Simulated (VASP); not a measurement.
Input of a VASP 6.6.1 run:

Contents of INCAR:

```
SYSTEM = TbSbC2
  ALGO = Normal
  EDIFF = 1E-6
  ENCUT = 600
  GGA = PE
  GGA_COMPAT = .FALSE.
  ISIF = 2
  ISMEAR = 0
  LASPH = .TRUE.
  LCHARG = .FALSE.
  LMAXMIX = 6
  LREAL = .FALSE.
  LWAVE = .FALSE.
  NBANDS = 19
  NELM = 200
  PREC = Accurate
  SIGMA = 0.1
```

The input KPOINTS:

```
k-points
0
G
  10 10 10
  0 0 0
```

Contents of POSCAR:

```
TbSbC2
1.0
    3.4359710435     -3.0071054861      0.0000000000
    3.4359710435      3.0071054861      0.0000000000
    0.0000000000      0.0000000000      4.6535482368
Tb Sb C
1 1 2
Direct
    0.0000000000      0.0000000000      0.5000000000
    0.5000000000      0.5000000000      0.0000000000
    0.1081910641      0.8918089359      0.0000000000
    0.8918089359      0.1081910641      0.0000000000
```

Potentials or basis: VASP PAW PBE potentials, release 64 (Tb_3, Sb, C), 4f in core.

Run with:

```sh
$ cat potpaw_PBE.64/Tb_3/POTCAR potpaw_PBE.64/Sb/POTCAR potpaw_PBE.64/C/POTCAR > POTCAR
$ mpirun -np 1 vasp_std > vasp.out
```

(1) What does it give for the pressure?

(2) Estimate the largest force.

(3) What does it give for the band gap on the k mesh?

Answers

(1) 0.1 GPa.

(2) 0.070 eV/Å.

(3) zero (bands 11 and 12 overlap by 1.22 eV).

Caveat: spin-orbit coupling is left out, which moves the levels of the heavy elements; the 4f electrons are frozen in the core, so they carry no moment and show no levels.

The PBE single point behind this (4 atoms in its input) took 3.5 min on one MPI rank of Intel Xeon Platinum 8488C (Sapphire Rapids). The host was shared, so the time is rough.
